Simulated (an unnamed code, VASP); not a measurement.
Two plane-wave programs on Al2Cu

INCAR

```
SYSTEM = Al2Cu
ALGO     = Normal         ! electronic algorithm
EDIFF    = 1E-6           ! SCF threshold, eV
ENCUT    = 520            ! plane-wave cutoff, eV
GGA      = CA             ! functional
ISIF     = 2              ! what is computed and relaxed
ISMEAR   = 0              ! smearing method
LASPH    = .TRUE.         ! aspherical terms in the spheres
LCHARG   = .FALSE.        ! write CHGCAR
LREAL    = .FALSE.        ! projectors in reciprocal space
LWAVE    = .FALSE.        ! write WAVECAR
NBANDS   = 16             ! bands
NELM     = 80             ! most SCF steps
PREC     = Accurate       ! precision mode
SIGMA    = 0.15           ! smearing width, eV
```

KPOINTS

```
k-points
0
G
  10 10 14
  0 0 0
```

The input POSCAR:

```
Al2Cu
1.0
    4.0422638858      0.0000000000      0.0000000000
    0.0000000000      4.0422638858      0.0000000000
    0.0000000000      0.0000000000      3.0471000000
Al Cu
2 1
Direct
    0.5000000000      0.0000000000      0.5000000000
    0.0000000000      0.5000000000      0.5000000000
    0.0000000000      0.0000000000      0.0000000000
```

Input for the unnamed code:

```yaml
crystal:
  lattice:
    - [4.0422638858, 0.0, 0.0]
    - [0.0, 4.0422638858, 0.0]
    - [0.0, 0.0, 3.0471]
  atoms:
    - { symbol: Al, position: [0.5, 0.0, 0.5] }
    - { symbol: Al, position: [0.0, 0.5, 0.5] }
    - { symbol: Cu, position: [0.0, 0.0, 0.0] }
basis:
  ecutwfc: 520.0
kpoints:
  mp_grid: { grid: [10, 10, 14] }
hamiltonian:
  xc: lda
  pseudopotentials: { kind: paw, paw: { folder: soft_1 } }
scf:
  occupations: { method: gaussian, width: 0.15 }
output:
  forces: true
  stress: true
  eigenvalues: true
```

Alike in both runs: task single point; functional LDA; k mesh 10 × 10 × 14; occupations gaussian, width 0.15 eV; no spin polarisation.

|  | VASP | unnamed code |
| --- | --- | --- |
| version | VASP 6.6.1 | unnamed code |
| potentials or method | VASP PAW LDA potentials, release 64 (Al, Cu) | scalar-relativistic, plane waves, PAW |
| plane-wave cutoff (eV) | 520 | 520 |
| valence electrons in the cell | 17 | 25 |

The unnamed code gave:

* gap on the k mesh at the Fermi level (eV): none
* pressure (GPa): -6.3
* traceless stress, the component that is largest in VASP (GPa): -4.15

Problem. Which values does VASP return?

Solution. gap on the k mesh at the Fermi level (eV): none; pressure (GPa): -6.2; traceless stress, the component that is largest in VASP (GPa): -4.14.

The unnamed code warns that its potentials were made for another functional, while VASP's fit it. LDA's correlation is that of Perdew and Zunger in VASP and of Perdew and Wang (1992) in the unnamed code. A gap of «none» marks a metal or a gap that the smearing closes. VASP's potentials hold 17 valence electrons a cell and the unnamed code's 25, so a difference there can come from the potentials and not from the codes.

Cost of the runs:

|  | unnamed code | VASP |
| --- | --- | --- |
| wall time | 11 s | not given |
| run on | 2 threads | 1 core |
| processor | Arm Neoverse N1 | Intel Xeon 6975P-C (Granite Rapids) |
| launch command | `dft run input.yaml --threads 2 --pin off --max-ram 4096MiB --backend cpu --events-out ev --progress --plain --runs-dir out` | `mpirun -np 1 vasp_std > vasp.out` |

Each run was timed once on a shared host, so it is rough. A run may also have computed things that aren't shown. The unnamed code was a development build.
